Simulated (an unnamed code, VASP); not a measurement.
NaI: VASP beside the unnamed code

Contents of INCAR:

```
PREC = Accurate
ENCUT = 520
EDIFF = 1E-7
ISMEAR = 0
SIGMA = 0.02
LREAL = F
LASPH = T
NELM = 100
ALGO = Normal
ISIF = 2
LWAVE = F
LCHARG = F
GGA = PS
NBANDS = 22
```

Contents of KPOINTS:

```
Automatic mesh
0
Gamma
  6 6 4
```

Contents of POSCAR:

```
NaI
1.0
    4.3528731704      0.0000000000      0.0000000000
    0.0000000000      4.2760634557      0.0000000000
    0.0000000000      0.0000000000      7.8138248003
Na I
2 2
Direct
    0.2500000000      0.5000000000      0.3021860440
    0.7500000000      0.5000000000      0.6978139560
    0.2500000000      0.0000000000      0.7061223923
    0.7500000000      0.0000000000      0.2938776077
```

Input for the unnamed code:

```yaml
crystal:
  lattice:
    - [4.3528731704, 0.0, 0.0]
    - [0.0, 4.2760634557, 0.0]
    - [0.0, 0.0, 7.8138248003]
  atoms:
    - { symbol: Na, position: [0.25, 0.5, 0.302186044] }
    - { symbol: Na, position: [0.75, 0.5, 0.697813956] }
    - { symbol: I, position: [0.25, 0.0, 0.7061223923] }
    - { symbol: I, position: [0.75, 0.0, 0.2938776077] }
basis:
  ecutwfc: 420
kpoints:
  mp_grid: { grid: [6, 6, 4] }
hamiltonian:
  xc: pbesol
scf:
  occupations: { method: gaussian, width: 0.02 }
output:
  forces: true
  stress: true
  eigenvalues: true
```

Alike in both runs: task single point; functional PBEsol; k mesh 6 × 6 × 4; occupations gaussian, width 0.02 eV; no spin polarisation.

|  | VASP | unnamed code |
| --- | --- | --- |
| version | VASP 6.6.1 | unnamed code |
| potentials or method | VASP PAW PBE potentials, release 64 (Na_pv, I) | scalar-relativistic, plane waves, PAW |
| plane-wave cutoff (eV) | 520 | 420 |
| valence electrons in the cell | 28 | 52 |

|  | VASP | unnamed code | unnamed code less VASP |
| --- | --- | --- | --- |
| gap on the k mesh at the Fermi level (eV) | 2.73 | 2.74 | +0.004 |
| least direct gap on the mesh (eV) | 2.99 | 2.99 | +0.003 |
| pressure (GPa) | 1.3 | 1.3 | -0.04 |
| traceless stress, the component that is largest in VASP (GPa) | 1.12 | 1.10 | -0.019 |
| rms of the force components (eV/Å) | 0.159 | 0.158 | -0.0009 |

VASP's potentials were made for PBE, not for PBEsol. Atom by atom the forces differ by 0.001 eV/Å (rms over components). VASP's potentials hold 28 valence electrons a cell and the unnamed code's 52, so a difference there can come from the potentials and not from the codes.

Neither program's run includes spin-orbit coupling.

Cost of the runs:

- unnamed code: 23 s of wall time on 1 thread (processor not recorded), started by `dft run input.yaml --threads 1 --pin off --max-ram 1331MiB --backend cpu --events-out ev --progress --plain --runs-dir out`.

Each run was timed once on a host shared with other jobs, which can slow it. A run may also have computed things that aren't shown. The unnamed code was a development build. These times show the scale of the cost.
